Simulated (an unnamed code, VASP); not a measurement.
One calculation of Be3ReH, two programs

The input INCAR:

```
PREC = Accurate ; ENCUT = 560
EDIFF = 1E-6 ; ISMEAR = 0
SIGMA = 0.1 ; LREAL = F
LASPH = T ; NELM = 200
ALGO = Normal ; ISIF = 2
LWAVE = F ; LCHARG = F
ISPIN = 2 ; MAGMOM = 0 0 0 0 0 0 1 1 0 0
LORBIT = 11 ; LMAXMIX = 4
GGA = PE ; NBANDS = 37
GGA_COMPAT = F
```

The input KPOINTS:

```
Automatic mesh
0
Gamma
  8 6 2
```

POSCAR

```
Be3ReH
1.0
    2.4790960868      0.0000000000      0.0000000000
    0.0000000000      3.1335867435      0.0000000000
    0.0000000000      0.0000000000     11.6793588881
Be Re H
6 2 2
Direct
    0.5000000000      0.5000000000      0.5000000000
    0.5000000000      0.0000000000      0.0000000000
    0.0000000000      0.0000000000      0.5974470178
    0.0000000000      0.5000000000      0.0920382114
    0.0000000000      0.0000000000      0.4025529822
    0.0000000000      0.5000000000      0.9079617886
    0.5000000000      0.5000000000      0.7253224302
    0.5000000000      0.5000000000      0.2746775698
    0.5000000000      0.0000000000      0.8037792886
    0.5000000000      0.0000000000      0.1962207114
```

Input for the unnamed code:

```yaml
crystal:
  lattice:
    - [2.4790960868, 0.0, 0.0]
    - [0.0, 3.1335867435, 0.0]
    - [0.0, 0.0, 11.6793588881]
  atoms:
    - { symbol: Be, position: [0.5, 0.5, 0.5] }
    - { symbol: Be, position: [0.5, 0.0, 0.0] }
    - { symbol: Be, position: [0.0, 0.0, 0.5974470178] }
    - { symbol: Be, position: [0.0, 0.5, 0.0920382114] }
    - { symbol: Be, position: [0.0, 0.0, 0.4025529822] }
    - { symbol: Be, position: [0.0, 0.5, 0.9079617886] }
    - { symbol: Re, position: [0.5, 0.5, 0.7253224302], spin: 1.0 }
    - { symbol: Re, position: [0.5, 0.5, 0.2746775698], spin: 1.0 }
    - { symbol: H, position: [0.5, 0.0, 0.8037792886] }
    - { symbol: H, position: [0.5, 0.0, 0.1962207114] }
basis:
  ecutwfc: 420
kpoints:
  mp_grid: { grid: [8, 6, 2] }
hamiltonian:
  xc: pbe
scf:
  occupations: { method: gaussian, width: 0.1 }
  lower_state_search: "off"
output:
  forces: true
  stress: true
  eigenvalues: true
  populations: true
magnetization:
  spin_polarized: true
```

Change from the starting cell: the structure that the rattled cell fell into.

Alike in both runs: task single point; functional PBE; k mesh 8 × 6 × 2; occupations gaussian, width 0.1 eV; collinear spin.

```csv
,VASP,unnamed code
version,VASP 6.6.1,unnamed code
potentials or method,"VASP PAW PBE potentials, release 64 (Be, Re_sv_GW, H)","scalar-relativistic, plane waves, PAW"
plane-wave cutoff (eV),560,420
valence electrons in the cell,44,44
```

```csv
,VASP,unnamed code,unnamed code less VASP
gap on the k mesh at the Fermi level (eV),none,none,-
pressure (GPa),-0.4,0.0,+0.41
"traceless stress, the component that is largest in VASP (GPa)",-0.11,-0.12,-0.005
rms of the force components (eV/Å),0.006,0.006,+0.0004
net moment per atom (μB),0.00,0.00,0.000
```

Atom by atom the forces differ by 0.002 eV/Å (rms over components). A gap of «none» marks a metal or a gap that the smearing closes. The unnamed code's warnings: seeded moment not kept.

Neither program's run includes spin-orbit coupling.

Time and hardware:

- unnamed code: 19 s of wall time on 1 thread of an Intel Xeon at 2.7 GHz, started by `dft run input.yaml --threads 1 --pin off --max-ram 2560MiB --backend cpu --events-out ev --progress --plain --runs-dir out`.

Each run was timed once on a shared host, so it is rough. A time includes anything else that the run computed. The unnamed code was a development build. These times show the scale of the cost.
